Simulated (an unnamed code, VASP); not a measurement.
Given: the input of a run of the unnamed code on CdTe.

input.yaml

```yaml
crystal:
  lattice:
    - [0.0, 3.1834892848, 3.1834892848]
    - [3.1834892848, 0.0, 3.1834892848]
    - [3.1834892848, 3.1834892848, 0.0]
  atoms:
    - { symbol: Te, position: [0.75, 0.75, 0.75] }
    - { symbol: Cd, position: [0.0, 0.0, 0.0] }
hamiltonian:
  xc: hf
  pseudopotentials: { kind: paw }
kpoints:
  mp_grid: { grid: [4, 4, 4] }
scf:
  occupations: { method: fermi_dirac, width: 0.05 }
output:
  forces: true
  stress: true
  eigenvalues: true
```

Potentials or basis: unnamed-code PAW.

The run is started by

```bash
$ dft run input.yaml --threads 2 --pin off --max-ram 5632MiB --backend cpu --events-out ev --progress --plain --runs-dir out
```

Problem. Translate it to VASP 6.6.1. Potentials there: VASP PAW PBE potentials, release 64 (Te, Cd).

Solution. As run (the cutoff follows the program's own potentials):

File POSCAR:

```
CdTe
1.0
    0.0000000000      3.1834892848      3.1834892848
    3.1834892848      0.0000000000      3.1834892848
    3.1834892848      3.1834892848      0.0000000000
Te Cd
1 1
Direct
    0.7500000000      0.7500000000      0.7500000000
    0.0000000000      0.0000000000      0.0000000000
```

The input INCAR.step1:

```
PREC = Accurate
ENCUT = 520
EDIFF = 1E-5
ISMEAR = -1
SIGMA = 0.05
LREAL = F
LASPH = T
NELM = 80
ALGO = Normal
ISIF = 2
LWAVE = T
LCHARG = F
NBANDS = 16
GGA = PE
```

The input INCAR.step2:

```
PREC = Accurate
ENCUT = 520
EDIFF = 1E-6
ISMEAR = -1
SIGMA = 0.05
LREAL = F
LASPH = T
NELM = 80
ALGO = Normal
ISIF = 2
LWAVE = F
LCHARG = F
GGA = PE
LHFCALC = T
AEXX = 1.0
ALDAC = 0.0
AGGAC = 0.0
PRECFOCK = Normal
NBANDS = 16
ISTART = 1
```

File KPOINTS:

```
Automatic mesh
0
Gamma
  4 4 4
```

Potentials or basis: VASP PAW PBE potentials, release 64 (Te, Cd).

Run with:

```sh
$ cat potpaw_PBE.64/Te/POTCAR potpaw_PBE.64/Cd/POTCAR > POTCAR
$ cp INCAR.step1 INCAR
$ mpirun -np 1 vasp_std > vasp.out
$ cp INCAR.step2 INCAR
$ mpirun -np 1 vasp_std > vasp.out
```

Both were run:

|  | VASP | unnamed code | unnamed code less VASP |
| --- | --- | --- | --- |
| gap on the k mesh at the Fermi level (eV) | 6.87 | 7.71 | +0.847 |
| least direct gap on the mesh (eV) | 6.87 | 7.71 | +0.847 |
| pressure (GPa) | 7.5 | 9.6 | +2.15 |

VASP's potentials were made for PBE, not for HF. One of these differences is far larger than is usual between the two programs; its cause wasn't traced. The functional is the same, so the differences come from potentials, cutoffs and numerics. VASP's potentials hold 18 valence electrons a cell and the unnamed code's 36, so a difference there can come from the potentials and not from the codes.

The k mesh is coarse, so the values compare programs but aren't converged. Spin-orbit coupling is off throughout.

Time and hardware:

- unnamed code: 17 s of wall time on 2 threads of an Arm Neoverse V1, started by `dft run input.yaml --threads 2 --pin off --max-ram 5632MiB --backend cpu --events-out ev --progress --plain --runs-dir out`.

Each run was timed once on a shared host, so it is rough. A time includes anything else that the run computed. The unnamed code was a development build. These times show the scale of the cost.
